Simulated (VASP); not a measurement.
A run of VASP 6.6.1:

The input POSCAR:

```
Li2Hg
1.0
    0.0000000000      3.0740010000      3.0740010000
    3.0740010000      0.0000000000      3.0740010000
    3.0740010000      3.0740010000      0.0000000000
Hg Li
1 2
Direct
    0.0000000000      0.0000000000      0.0000000000
    0.2500000000      0.2500000000      0.2500000000
    0.7500000000      0.7500000000      0.7500000000
```

INCAR.step1

```
ALGO     = Normal         # electronic algorithm
EDIFF    = 1E-5           # SCF threshold, eV
ENCUT    = 830            # plane-wave cutoff, eV
GGA      = PE             # functional
GGA_COMPAT= F            
ISMEAR   = 0              # smearing method
LASPH    = T              # aspherical terms in the spheres
LCHARG   = F              # write CHGCAR
LREAL    = F              # projectors in reciprocal space
LWAVE    = T              # write WAVECAR
NBANDS   = 16             # bands
NELM     = 120            # most SCF steps
PREC     = Accurate       # precision mode
SIGMA    = 0.1            # smearing width, eV
```

Contents of INCAR.step2:

```
ALGO     = Normal         # electronic algorithm
EDIFF    = 1E-6           # SCF threshold, eV
ENCUT    = 830            # plane-wave cutoff, eV
GGA_COMPAT= F            
ISIF     = 2              # what is computed and relaxed
ISMEAR   = 0              # smearing method
ISTART   = 1            
LASPH    = T              # aspherical terms in the spheres
LCHARG   = F              # write CHGCAR
LMIXTAU  = T            
LREAL    = F              # projectors in reciprocal space
LWAVE    = F              # write WAVECAR
METAGGA  = R2SCAN         # meta-GGA
NBANDS   = 16             # bands
NELM     = 120            # most SCF steps
PREC     = Accurate       # precision mode
SIGMA    = 0.1            # smearing width, eV
```

The input KPOINTS:

```
k-points
0
Gamma
  5 5 5
```

Potentials or basis: VASP PAW PBE potentials, release 64 (Hg, Li_sv).

The run is started by

```sh
$ cat potpaw_PBE.64/Hg/POTCAR potpaw_PBE.64/Li_sv/POTCAR > POTCAR
$ cp INCAR.step1 INCAR
$ mpirun -np 1 vasp_std > vasp.out
$ cp INCAR.step2 INCAR
$ mpirun -np 1 vasp_std > vasp.out
```

Hardware: 1 thread of Intel(R) Xeon(R) Processor (Emerald Rapids), with other jobs on the host.

Task: Estimate the wall time of this run.

Result: It took 3 min on 1 thread of Intel(R) Xeon(R) Processor (Emerald Rapids) (shared host), peak memory 0.29 GiB. Counts: k points 10.
